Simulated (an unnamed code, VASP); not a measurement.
# One calculation of Si, two programs

Contents of INCAR:

```
SYSTEM = Si
PREC = Accurate
ENCUT = 600
EDIFF = 1E-6
ISMEAR = 0
SIGMA = 0.1
LREAL = .False.
LASPH = .True.
NELM = 80
ALGO = Normal
ISIF = 3
LWAVE = .False.
LCHARG = .False.
GGA = PE
IBRION = 2
NSW = 90
EDIFFG = -0.04
```

KPOINTS

```
Automatic mesh
0
Gamma
  4 4 4
  0 0 0
```

POSCAR

```
Si
1.0
    3.0822866800     -3.7822164700      0.0000000000
    3.0822866800      3.7822164700      0.0000000000
    0.0000000000      0.0000000000      4.4012236600
Si
6
Direct
    0.6039974100      0.3960025900      0.3101849400
    0.8960025900      0.1039974100      0.3101849400
    0.3960025900      0.6039974100      0.6898150600
    0.1039974100      0.8960025900      0.6898150600
    0.7500000000      0.7500000000      0.0000000000
    0.2500000000      0.2500000000      0.0000000000
```

Input for the unnamed code:

```yaml
crystal:
  lattice:
    - [3.08228668, -3.78221647, 0.0]
    - [3.08228668, 3.78221647, 0.0]
    - [0.0, 0.0, 4.40122366]
  atoms:
    - { symbol: Si, position: [0.60399741, 0.39600259, 0.31018494] }
    - { symbol: Si, position: [0.89600259, 0.10399741, 0.31018494] }
    - { symbol: Si, position: [0.39600259, 0.60399741, 0.68981506] }
    - { symbol: Si, position: [0.10399741, 0.89600259, 0.68981506] }
    - { symbol: Si, position: [0.75, 0.75, 0.0] }
    - { symbol: Si, position: [0.25, 0.25, 0.0] }
basis:
  ecutwfc: 420
kpoints:
  mp_grid: { grid: [4, 4, 4] }
hamiltonian:
  xc: pbe
scf:
  occupations: { method: gaussian, width: 0.1 }
  lower_state_search: "off"
output:
  forces: true
  stress: true
  eigenvalues: true
relax:
  adjacent_minimum: "off"
  f_tol: 0.04
  max_steps: 70
  cell: { stress_tol: 0.4 }
```

Alike in both runs: task relaxation of cell and atoms; functional PBE; k mesh 4 × 4 × 4; occupations gaussian, width 0.1 eV; no spin polarisation.

```csv
,VASP,unnamed code
version,VASP 6.6.1,unnamed code
potentials or method,"VASP PAW PBE potentials, release 64 (Si)","scalar-relativistic, plane waves, PAW"
plane-wave cutoff (eV),600,420
valence electrons in the cell,24,24
```

VASP gave:

```
gap on the k mesh at the Fermi level, each at its own relaxed structure (eV)  : none
relaxed volume (Å³/atom)                                                      : 20.97
relaxed length of the cell vector where the two differ most in proportion (Å) : 4.414
```

Q: Which values does the unnamed code return?

A: gap on the k mesh at the Fermi level, each at its own relaxed structure (eV): none; relaxed volume (Å³/atom): 20.99; relaxed length of the cell vector where the two differ most in proportion (Å): 4.407.

A gap of «none» marks a metal or a gap that the smearing closes.

Noted on VASP's run: the volume moved by over 15 %.

Cost of the runs:

|  | unnamed code | VASP |
| --- | --- | --- |
| wall time | 49 s | not given |
| run on | 1 thread | 1 core |
| processor | Intel Xeon at 2.5 GHz (Skylake/Cascade Lake) | Intel Xeon Platinum 8259CL (Skylake/Cascade Lake) |
| launch command | `dft run input.yaml --threads 1 --pin off --max-ram 2560MiB --backend cpu --events-out ev --progress --plain --runs-dir out` | `mpirun -np 1 vasp_std > vasp.out` |

Each time is that of a single run on a shared host, so it is rough. The unnamed code's time covers its whole relaxation, of 8 steps. The unnamed code was a development build. These times show the scale of the cost.
